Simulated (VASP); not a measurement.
# MoSe2 in VASP: further runs, part 2 of 2

VASP 6.6.1.

## Step 3: Single point, PBE+D3(BJ)

Contents of INCAR:

```
PREC = Accurate
ENCUT = 400
EDIFF = 1E-6
ISMEAR = 0
SIGMA = 0.02
LREAL = False
LASPH = True
NELM = 120
ALGO = Normal
ISIF = 2
LWAVE = False
LCHARG = True
LDIPOL = True
IDIPOL = 3
DIPOL = 0.5 0.5 0.500
GGA = PE
IVDW = 12
LELF = True
LVHAR = True
LVACPOTAV = True
NBANDS = 20
GGA_COMPAT = False
NELMDL = -8
```

Contents of KPOINTS:

```
Automatic mesh
0
Gamma
  9 9 1
```

Contents of POSCAR:

```
MoSe2
1.0
    3.2820000000      0.0000000000      0.0000000000
   -1.6410000000      2.8422953752      0.0000000000
    0.0000000000      0.0000000000     32.6832869434
Se Mo
2 1
Direct
    0.3333333333      0.6666666667      0.4487391438
    0.3333333333      0.6666666667      0.5512380144
    0.0000000000      0.0000000000      0.4999876484
```

Potentials or basis: VASP PAW PBE potentials, release 64 (Se, Mo_sv).

On the command line:

```
> cat potpaw_PBE.64/Se/POTCAR potpaw_PBE.64/Mo_sv/POTCAR > POTCAR
> mpirun -np 1 vasp_std > vasp.out
```

Run time: 91 s. Hardware: 1 thread of Intel Xeon Platinum 8259CL at 2.50GHz (Skylake/Cascade Lake), shared host; peak memory 0.37 GiB.

It converged, with:

```yaml
Free_energy: -21.0161 eV
Largest_force: 0.041 eV/Å
Band_gap_on_the_k_mesh: 1.56 eV
Dispersion_energy_per_atom: -0.347 eV
Ionisation_potential_of_the_upper_face: 5.28 eV
```

Forces on the atoms (eV/Å):
```
Se   0.000  0.000 -0.041
Se   0.000  0.000  0.041
Mo   0.000  0.000  0.000
```

Levels at points of the mesh, in eV from the valence-band top:
| k point | band 11 | band 12 | band 13 | band 14 | band 15 | band 16 |
| --- | --- | --- | --- | --- | --- | --- |
| (0.00, 0.00, 0.00) | -1.10 | -1.10 | -0.36 | 2.93 | 2.93 | 3.16 |

## Step 4: Single point, PBE+D3(BJ)

Contents of INCAR:

```
SYSTEM = MoSe2
PREC     = Accurate       ! precision mode
ENCUT    = 400            ! plane-wave cutoff, eV
EDIFF    = 1E-6           ! SCF threshold, eV
ISMEAR   = 0              ! smearing method
SIGMA    = 0.02           ! smearing width, eV
LREAL    = .False.        ! projectors in reciprocal space
LASPH    = .True.         ! aspherical terms in the spheres
NELM     = 120            ! most SCF steps
ALGO     = Normal         ! electronic algorithm
ISIF     = 2              ! what is computed and relaxed
LWAVE    = .False.        ! write WAVECAR
LCHARG   = .False.        ! write CHGCAR
LDIPOL   = .True.       
IDIPOL   = 3            
DIPOL    = 0.5 0.5 0.500
GGA      = PE             ! functional
IVDW     = 12             ! dispersion correction
NBANDS   = 20             ! bands
GGA_COMPAT= .False.      
NELMDL   = -8
```

Contents of KPOINTS:

```
Automatic mesh
0
Gamma
  9 9 1
  0 0 0
```

Contents of POSCAR:

```
MoSe2
1.0
    3.2820000000      0.0000000000      0.0000000000
   -1.6410000000      2.8422953752      0.0000000000
    0.0000000000      0.0000000000     32.6832869434
Se Mo
2 1
Direct
    0.3333333333      0.6666666667      0.4469645365
    0.3333333333      0.6666666667      0.5530126218
    0.0000000000      0.0000000000      0.4999876162
```

On the command line:

```
> cat potpaw_PBE.64/Se/POTCAR potpaw_PBE.64/Mo_sv/POTCAR > POTCAR
> mpirun -np 1 vasp_std > vasp.out
```

Wall time 89 s (1 thread of Intel Xeon Platinum 8259CL at 2.50GHz (Skylake/Cascade Lake), shared host); peak memory 0.36 GiB.

Results (log left out):

| Item | Value |
| --- | --- |
| Free energy | -20.9679 eV |
| Largest force | 0.847 eV/Å |
| Band gap on the k mesh | 1.45 eV (least direct gap 1.62 eV) |
| Dispersion energy per atom | -0.343 eV |

Forces on the atoms (eV/Å):
```
Se   0.000  0.000  0.847
Se   0.000  0.000 -0.847
Mo   0.000  0.000  0.000
```

Levels at points of the mesh, in eV from the valence-band top:
```csv
k point,band 10,band 11,band 12,band 13,band 14,band 15,band 16,band 17
"(0.00, 0.00, 0.00)",-1.87,-0.93,-0.93,-0.55,2.84,2.84,2.97,2.97
```

## Step 5: Single point, PBE+D3(BJ)

Contents of INCAR:

```
SYSTEM = MoSe2
PREC = Accurate
ENCUT = 400
EDIFF = 1E-6
ISMEAR = 0
SIGMA = 0.02
LREAL = .False.
LASPH = .True.
NELM = 120
ALGO = Normal
ISIF = 2
LWAVE = .False.
LCHARG = .False.
LDIPOL = .True.
IDIPOL = 3
DIPOL = 0.5 0.5 0.500
GGA = PE
IVDW = 12
NBANDS = 20
GGA_COMPAT = .False.
NELMDL = -8
```

Contents of KPOINTS:

```
regular mesh
0
Gamma
  9 9 1
  0 0 0
```

Contents of POSCAR:

```
MoSe2
1.0
    3.2820000000      0.0000000000      0.0000000000
   -1.6410000000      2.8422953752      0.0000000000
    0.0000000000      0.0000000000     32.6832869434
Se Mo
2 1
Direct
    0.3333333333      0.6666666667      0.4487391438
    0.3333333333      0.6666666667      0.5512380144
    0.0000000000      0.0000000000      0.4999876484
```

Potentials or basis: VASP PAW PBE potentials, release 64 (Se, Mo_sv).

On the command line:

```
> cat potpaw_PBE.64/Se/POTCAR potpaw_PBE.64/Mo_sv/POTCAR > POTCAR
> mpirun -np 1 vasp_std > vasp.out
```

OUTCAR:

```text
SYSTEM = MoSe2
   PREC = Accurate
   ENCUT = 400
   EDIFF = 1E-6
   ISMEAR = 0
   LREAL = .False.
   LASPH = .True.
   NELM = 120
   ISIF = 2
   GGA = PE
   IVDW = 12
   NELMDL = -8
 IVDW          = 12

 ion  position               nearest neighbor table
   1  0.333  0.667  0.449-   3 2.53   3 2.53   3 2.53
   2  0.333  0.667  0.551-   3 2.53   3 2.53   3 2.53
   3  0.000  0.000  0.500-   1 2.53   1 2.53   1 2.53   2 2.53   2 2.53   2 2.53

  LATTYP: Found a hexagonal cell.
 ALAT       =     3.2820000000
 C/A-ratio  =     9.9583445897

[... 467 lines left out ...]
  FORCE on cell =-STRESS in cart. coord.  units (eV):
  Direction    XX          YY          ZZ          XY          YZ          ZX
  --------------------------------------------------------------------------------------
  -------------------------------------------------------------------------------------
  Total      -0.01611    -0.01611     0.01318     0.00000     0.00000     0.00000
  in kB      -0.08465    -0.08465     0.06925     0.00000     0.00000     0.00000
  external pressure =       -0.03 kB  Pullay stress =        0.00 kB

 VOLUME and BASIS-vectors are now :
 -----------------------------------------------------------------------------
  energy-cutoff  :      400.00
  volume of cell :      304.88
      direct lattice vectors                 reciprocal lattice vectors
     3.282000000  0.000000000  0.000000000     0.304692261  0.175914159  0.000000000
    -1.641000000  2.842295375  0.000000000     0.000000000  0.351828318  0.000000000
     0.000000000  0.000000000 32.683286943     0.000000000  0.000000000  0.030596678

 POSITION                                       TOTAL-FORCE (eV/Angst)
 -----------------------------------------------------------------------------------
     -0.00000      1.89486     14.66627        -0.000000      0.000000     -0.040870
     -0.00000      1.89486     18.01627         0.000000      0.000000      0.040870
      0.00000      0.00000     16.34124         0.000000     -0.000000     -0.000000
 -----------------------------------------------------------------------------------
    total drift:                                0.000000     -0.000000     -0.048545

  FREE ENERGIE OF THE ION-ELECTRON SYSTEM (eV)
  ---------------------------------------------------
  free  energy   TOTEN  =       -21.0160914500 eV

  energy  without entropy=      -21.0160914500  energy(sigma->0) =      -21.01609145

 vacuum level on the upper side and lower side of the slab         2.199         2.208
```

OSZICAR:

```text
N       E                     dE             d eps       ncg     rms          rms(c)
DAV:   1     0.127785124274E+03    0.12779E+03   -0.11283E+04   672   0.772E+02
DAV:   2    -0.101708300043E+02   -0.13796E+03   -0.13392E+03   696   0.183E+02
DAV:   3    -0.208653407334E+02   -0.10695E+02   -0.10638E+02   664   0.468E+01
[... 17 lines left out ...]
DAV:  21    -0.199739712371E+02   -0.35140E-04   -0.14266E-06   492   0.340E-03    0.153E-03
DAV:  22    -0.199739836338E+02   -0.12397E-04   -0.34241E-07   460   0.220E-03    0.554E-04
DAV:  23    -0.199739882275E+02   -0.45938E-05   -0.12451E-07   396   0.871E-04    0.460E-04
DAV:  24    -0.199739897790E+02   -0.15515E-05   -0.36875E-08   388   0.649E-04    0.112E-04
DAV:  25    -0.199739901102E+02   -0.33122E-06   -0.32985E-09   336   0.218E-04
   1 F= -.21016091E+02 E0= -.21016091E+02  d E =-.179813E-48
```

Wall time 86 s (1 thread of Intel Xeon Platinum 8259CL at 2.50GHz (Skylake/Cascade Lake), shared host); peak memory 0.36 GiB.

Results:

- Free energy: -21.0161 eV
- Largest force: 0.041 eV/Å
- Band gap on the k mesh: 1.56 eV
- Dispersion energy per atom: -0.347 eV

Forces on the atoms (eV/Å):
```
Se   0.000  0.000 -0.041
Se   0.000  0.000  0.041
Mo   0.000  0.000  0.000
```

## Step 6: The runs side by side

```csv
cell,gap on the mesh (eV),largest force (eV/Å)
"as given, atomic positions A",1.48,1.08
"as given, atomic positions B",1.56,0.04
"as given, atomic positions C",1.45,0.85
```

Alike in all rows: task single point; level PBE+D3(BJ); potentials or basis VASP PAW PBE potentials, release 64 (Se, Mo_sv); no spin polarisation; k mesh 9 × 9 × 1; cutoff (eV) 400; smearing gaussian 0.02 eV.

Absolute energies hang on the potentials; compare differences alone.
